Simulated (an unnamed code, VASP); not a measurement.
**One calculation of Sn4Se3S, two programs**

```xyz
8
Lattice="5.9638 -2.1107 0.0000 5.9638 2.1107 0.0000 -0.0111 0.0000 8.7800" Properties=species:S:1:pos:R:3 pbc="T T T"
Sn    1.5359    0.0000    0.1265
Sn    1.5237    0.0000    4.5059
Sn   10.4300    0.0000    6.7192
Sn   10.4031    0.0000    2.4753
Se    4.2638    0.0000    8.6292
Se    7.6912    0.0000    6.4135
Se    7.6733    0.0000    2.0418
S     4.1200    0.0000    4.2086
```

Change from the starting cell: the structure that the rattled cell fell into.

Alike in both runs: task single point; functional PBE; k mesh 4 × 4 × 2; occupations gaussian, width 0.1 eV; no spin polarisation.

```csv
,VASP,unnamed code
version,VASP 6.6.1,unnamed code
potentials or method,"VASP PAW PBE potentials, release 64 (Sn_d, Se, S)","scalar-relativistic, plane waves, PAW"
plane-wave cutoff (eV),520,420
valence electrons in the cell,80,110
```

|  | VASP | unnamed code | unnamed code less VASP |
| --- | --- | --- | --- |
| gap on the k mesh at the Fermi level (eV) | 0.75 | 0.76 | +0.007 |
| least direct gap on the mesh (eV) | 1.07 | 1.08 | +0.009 |
| pressure (GPa) | 0.0 | 0.0 | -0.01 |
| rms of the force components (eV/Å) | 0.006 | 0.005 | -0.0012 |

Atom by atom the forces differ by 0.007 eV/Å (rms over components). VASP's potentials hold 80 valence electrons a cell and the unnamed code's 110, so a difference there can come from the potentials and not from the codes.

Run times:

|  | VASP | unnamed code |
| --- | --- | --- |
| wall time | not given | 4.2 s |
| run on | 1 core | 4 threads |
| processor | Intel Xeon Platinum 8488C (Sapphire Rapids) | Arm Neoverse V2 |
| launch command | `mpirun -np 1 vasp_std > vasp.out` | `dft run input.yaml --threads 4 --pin off --max-ram 8192MiB --backend cpu --events-out ev --progress --plain --runs-dir out` |

Each time is that of a single run on a shared host, so it is rough. A run may also have computed things that aren't shown. The unnamed code was a development build.
